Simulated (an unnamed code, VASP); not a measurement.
## Fe in VASP and in the unnamed code

```
Fe
1.0
     4.00414    0.00000    0.00000
    -2.00207    3.46769    0.00000
     0.00000    0.00000   15.45200
Fe
4
Direct
  0.00000 0.00000 0.42705
  0.33333 0.66667 0.48739
  0.66667 0.33333 0.51261
  0.00000 0.00000 0.57295
```

Alike in both runs: functional PBE; k mesh 11 × 11 × 1; occupations fermi-dirac, width 0.1 eV; collinear spin.

The unnamed code relaxed the structure, and its values are those at the end. VASP's run is a single point on that final structure, the one shown.

|  | VASP | unnamed code |
| --- | --- | --- |
| version | VASP 6.6.1 | unnamed code |
| potentials or method | VASP PAW PBE potentials, release 64 (Fe) | PAW with the unnamed code's default frozen-core files, scalar-relativistic |
| plane-wave cutoff (eV) | 520 | 420 |
| valence electrons in the cell | 32 | 64 |

The unnamed code gave:

| Property | Result |
| --- | --- |
| rms of the force components (eV/Å) | 0.001 |
| net moment per atom (μB) | 2.69 |
| size of the moment on the site where the two differ most (μB) | 2.84 |

What did VASP give for the same quantities?

rms of the force components (eV/Å): 0.019; net moment per atom (μB): 2.70; size of the moment on the site where the two differ most (μB): 2.91.

Site moments also hang on the region over which each program counts them. VASP's potentials hold 32 valence electrons a cell and the unnamed code's 64, so a difference there can come from the potentials and not from the codes. The unnamed code's warnings: stress scf threshold loose.

Cost of the runs:

- unnamed code: 93 s of wall time on 2 threads of an Arm Neoverse V1, started by `dft run input.yaml --threads 2 --pin off --max-ram 4096MiB --backend cpu --events-out ev --progress --plain --runs-dir out`.

Each run was timed once on a host shared with other jobs, which can slow it. The unnamed code's time covers its whole relaxation, of 5 steps. The unnamed code was a development build. These times show the scale of the cost.
